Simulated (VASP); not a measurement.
# MoS2 in VASP: a series of runs, part 2 of 3

VASP 6.6.1. Earlier steps stand in the parts before.

## Step 3: Single point, PBE+D3(BJ), non-collinear spin, zero start, spin-orbit coupling

Input file INCAR:

```
SYSTEM = MoS2
PREC = Accurate
ENCUT = 520
EDIFF = 1E-6
ISMEAR = 0
SIGMA = 0.02
LREAL = .FALSE.
LASPH = .TRUE.
NELM = 150
ALGO = Normal
ISIF = 2
LWAVE = .FALSE.
LCHARG = .FALSE.
MAGMOM = 0 0 0 0 0 0 0 0 0
LORBIT = 11
LSORBIT = .TRUE.
GGA_COMPAT = .FALSE.
LORBMOM = .TRUE.
LMAXMIX = 4
LDIPOL = .TRUE.
IDIPOL = 3
DIPOL = 0.5 0.5 0.500
GGA = PE
IVDW = 12
NBANDS = 39
```

Input file KPOINTS:

```
regular mesh
0
G
  12 12 1
  0 0 0
```

Input file POSCAR:

```
MoS2
1.0
    3.1542346165      0.0000000000      0.0000000000
   -1.5771173083      2.7316473074      0.0000000000
    0.0000000000      0.0000000000     32.2630186430
S Mo
2 1
Direct
    0.3333333333      0.6666666667      0.4514239391
    0.3333333333      0.6666666667      0.5485760609
    0.6666666667      0.3333333333      0.5000000000
```

Potentials or basis: VASP PAW PBE potentials, release 64 (S, Mo_sv).

The run is started by

```bash
$ cat potpaw_PBE.64/S/POTCAR potpaw_PBE.64/Mo_sv/POTCAR > POTCAR
$ mpirun -np 1 vasp_ncl > vasp.out
```

OUTCAR:

```text
SYSTEM = MoS2
   PREC = Accurate
   ENCUT = 520
   EDIFF = 1E-6
   ISMEAR = 0
   LREAL = .FALSE.
   LASPH = .TRUE.
   NELM = 150
   ISIF = 2
   LORBIT = 11
   LSORBIT = .TRUE.
   GGA = PE
   IVDW = 12
 IVDW          = 12

 ion  position               nearest neighbor table
   1  0.333  0.667  0.451-   3 2.40   3 2.40   3 2.40
   2  0.333  0.667  0.549-   3 2.40   3 2.40   3 2.40
   3  0.667  0.333  0.500-   1 2.40   2 2.40   1 2.40   2 2.40   1 2.40   2 2.40

  LATTYP: Found a hexagonal cell.
 ALAT       =     3.1542346165
 C/A-ratio  =    10.2284777658

  Lattice vectors:

 A1 = (   3.1542346165,   0.0000000000,   0.0000000000)
 A2 = (  -1.5771173083,   2.7316473074,   0.0000000000)
 A3 = (   0.0000000000,   0.0000000000,  32.2630186430)

Analysis of symmetry for initial positions (statically):
=====================================================================
 Subroutine PRICEL returns:
 Original cell was already a primitive cell.

 Routine SETGRP: Setting up the symmetry group for a
 hexagonal supercell.

 Subroutine GETGRP returns: Found 12 space group operations
 (whereof 12 operations were pure point group operations)
 out of a pool of 24 trial point group operations.

The static configuration has the point symmetry D_3h.

Analysis of symmetry for dynamics (positions and initial velocities):
=====================================================================
 Subroutine PRICEL returns:
 Original cell was already a primitive cell.

 Routine SETGRP: Setting up the symmetry group for a
 hexagonal supercell.

 Subroutine GETGRP returns: Found 12 space group operations
 (whereof 12 operations were pure point group operations)
 out of a pool of 24 trial point group operations.

The dynamic configuration has the point symmetry D_3h.

Analysis of structural, dynamic, and magnetic symmetry:
=====================================================================
 Subroutine PRICEL returns:
 Original cell was already a primitive cell.

 Routine SETGRP: Setting up the symmetry group for a
 hexagonal supercell.

 Subroutine GETGRP returns: Found 12 space group operations
 (whereof 12 operations were pure point group operations)
 out of a pool of 24 trial point group operations.

The overall configuration has the point symmetry D_3h.

 Subroutine INISYM returns: Found 12 space group operations
 (whereof 12 operations are pure point group operations),
 and found     1 'primitive' translations

----------------------------------------------------------------------------------------

                                     Primitive cell

  volume of cell :     277.9864

  direct lattice vectors                    reciprocal lattice vectors
     3.154234617  0.000000000  0.000000000     0.317034121  0.183039735  0.000000000
    -1.577117308  2.731647307  0.000000000     0.000000000  0.366079471  0.000000000
     0.000000000  0.000000000 32.263018643     0.000000000  0.000000000  0.030995240

  length of vectors
     3.154234617  3.154234617 32.263018643     0.366079471  0.366079471  0.030995240

[... 1135 lines left out ...]

 Edisp (eV)   -0.95730

 E8    (eV) :    -0.4144

  FORCE on cell =-STRESS in cart. coord.  units (eV):
  Direction    XX          YY          ZZ          XY          YZ          ZX
  --------------------------------------------------------------------------------------
  -------------------------------------------------------------------------------------
  Total      -0.03412    -0.03412    -0.04710     0.00000     0.00000     0.00000
  in kB      -0.19665    -0.19665    -0.27146     0.00000     0.00000     0.00000
  external pressure =       -0.22 kB  Pullay stress =        0.00 kB

 VOLUME and BASIS-vectors are now :
 -----------------------------------------------------------------------------
  energy-cutoff  :      520.00
  volume of cell :      277.99
      direct lattice vectors                 reciprocal lattice vectors
     3.154234617  0.000000000  0.000000000     0.317034121  0.183039735  0.000000000
    -1.577117308  2.731647307  0.000000000     0.000000000  0.366079471  0.000000000
     0.000000000  0.000000000 32.263018643     0.000000000  0.000000000  0.030995240

 POSITION                                       TOTAL-FORCE (eV/Angst)
 -----------------------------------------------------------------------------------
     -0.00000      1.82110     14.56430        -0.000000      0.000000      0.006851
     -0.00000      1.82110     17.69872         0.000000      0.000000     -0.006851
      1.57712      0.91055     16.13151        -0.000000      0.000000      0.000000
 -----------------------------------------------------------------------------------
    total drift:                               -0.000000      0.000000      0.000000

  FREE ENERGIE OF THE ION-ELECTRON SYSTEM (eV)
  ---------------------------------------------------
  free  energy   TOTEN  =       -22.8993909318 eV

  energy  without entropy=      -22.8993909318  energy(sigma->0) =      -22.89939093

 vacuum level on the upper side and lower side of the slab         2.447         2.447

 orbital moment (x)

 # of ion     p       d       tot
 ----------------------------------------
  1        -0.000   0.000  -0.000
  2        -0.000   0.000  -0.000
  3         0.000   0.000   0.000
 ----------------------------------------
           -0.000   0.000  -0.000

 orbital moment (y)

 # of ion     p       d       tot
 ----------------------------------------
  1         0.000   0.000   0.000
  2        -0.000   0.000  -0.000
  3        -0.000   0.000   0.000
 ----------------------------------------
            0.000   0.000   0.000

 orbital moment (z)

 # of ion     p       d       tot
 ----------------------------------------
  1         0.000   0.000   0.000
  2         0.000   0.000   0.000
  3         0.000  -0.000  -0.000
 ----------------------------------------
            0.000  -0.000  -0.000

 Spin-Orbit-Coupling matrix elements

 Ion:    1  E_soc:     -0.0022429
 l=   1
     0.0000000    -0.0003593    -0.0004028
    -0.0003593     0.0000000    -0.0003593
    -0.0004028    -0.0003593     0.0000000
 l=   2
     0.0000000     0.0000000     0.0000000     0.0000000     0.0000000
     0.0000000     0.0000000     0.0000000     0.0000000     0.0000000
     0.0000000     0.0000000     0.0000000     0.0000000     0.0000000
     0.0000000     0.0000000     0.0000000     0.0000000     0.0000000
     0.0000000     0.0000000     0.0000000     0.0000000     0.0000000
 l=   3
     0.0000000     0.0000000     0.0000000     0.0000000     0.0000000     0.0000000     0.0000000
     0.0000000     0.0000000     0.0000000     0.0000000     0.0000000     0.0000000     0.0000000
     0.0000000     0.0000000     0.0000000     0.0000000     0.0000000     0.0000000     0.0000000
     0.0000000     0.0000000     0.0000000     0.0000000     0.0000000     0.0000000     0.0000000
[... 29 lines left out ...]
 l=   2
     0.0000000    -0.0004784     0.0000000    -0.0004784    -0.0021633
    -0.0004784     0.0000000    -0.0015520    -0.0004042    -0.0004784
     0.0000000    -0.0015520     0.0000000    -0.0015520     0.0000000
    -0.0004784    -0.0004042    -0.0015520     0.0000000    -0.0004784
    -0.0021633    -0.0004784     0.0000000    -0.0004784     0.0000000
 l=   3
     0.0000000     0.0000000     0.0000000     0.0000000     0.0000000     0.0000000     0.0000000
     0.0000000     0.0000000     0.0000000     0.0000000     0.0000000     0.0000000     0.0000000
     0.0000000     0.0000000     0.0000000     0.0000000     0.0000000     0.0000000     0.0000000
     0.0000000     0.0000000     0.0000000     0.0000000     0.0000000     0.0000000     0.0000000
     0.0000000     0.0000000     0.0000000     0.0000000     0.0000000     0.0000000     0.0000000
     0.0000000     0.0000000     0.0000000     0.0000000     0.0000000     0.0000000     0.0000000
     0.0000000     0.0000000     0.0000000     0.0000000     0.0000000     0.0000000     0.0000000

 total charge

# of ion       s       p       d       tot
------------------------------------------
    1        1.363   2.343   0.000   3.707
    2        1.363   2.343   0.000   3.707
    3        2.292   6.226   3.955  12.473
--------------------------------------------------
tot          5.019  10.912   3.955  19.886

 magnetization (x)

# of ion       s       p       d       tot
------------------------------------------
    1       -0.000  -0.000   0.000  -0.000
    2        0.000  -0.000   0.000  -0.000
    3        0.000  -0.000   0.000   0.000
--------------------------------------------------
tot          0.000  -0.000   0.000  -0.000

 magnetization (y)

# of ion       s       p       d       tot
------------------------------------------
    1        0.000   0.000   0.000   0.000
    2        0.000   0.000   0.000   0.000
    3        0.000  -0.000  -0.000  -0.000
--------------------------------------------------
tot          0.000  -0.000  -0.000   0.000

 magnetization (z)

# of ion       s       p       d       tot
------------------------------------------
    1       -0.000  -0.000   0.000  -0.000
    2       -0.000  -0.000   0.000  -0.000
    3        0.000  -0.000  -0.000  -0.000
--------------------------------------------------
tot         -0.000  -0.000  -0.000  -0.000
```

stdout:

```text
POSCAR found type information on POSCAR S Mo
 POSCAR found :  2 types and       3 ions
 scaLAPACK will be used
 LDA part: xc-table for (Slater+PW92), standard interpolation
 POSCAR, INCAR and KPOINTS ok, starting setup
 FFT: planning ... GRIDC
 FFT: planning ... GRID_SOFT
 FFT: planning ... GRID
 WAVECAR not read
 entering main loop
```

Wall time 11 min (1 thread of AMD EPYC 9R45 (Zen 5), shared host); peak memory 1.1 GiB.

Results:

| Quantity | Value |
| --- | --- |
| Free energy | -22.8994 eV |
| Largest force | 0.007 eV/Å |
| Net moment | 0.00 μB per cell |
| Valence electrons inside the program's atomic spheres | S 3.71; Mo 12.47 |
| Dispersion energy per atom | -0.319 eV |

Forces on the atoms (eV/Å):
```
S    0.000  0.000  0.007
S    0.000  0.000 -0.007
Mo   0.000  0.000  0.000
```

Moments on the atoms (μB; x, y, z):
```
S   0.00 0.00 0.00
S   0.00 0.00 0.00
Mo  0.00 0.00 0.00
```

[end of part 2 of 3]
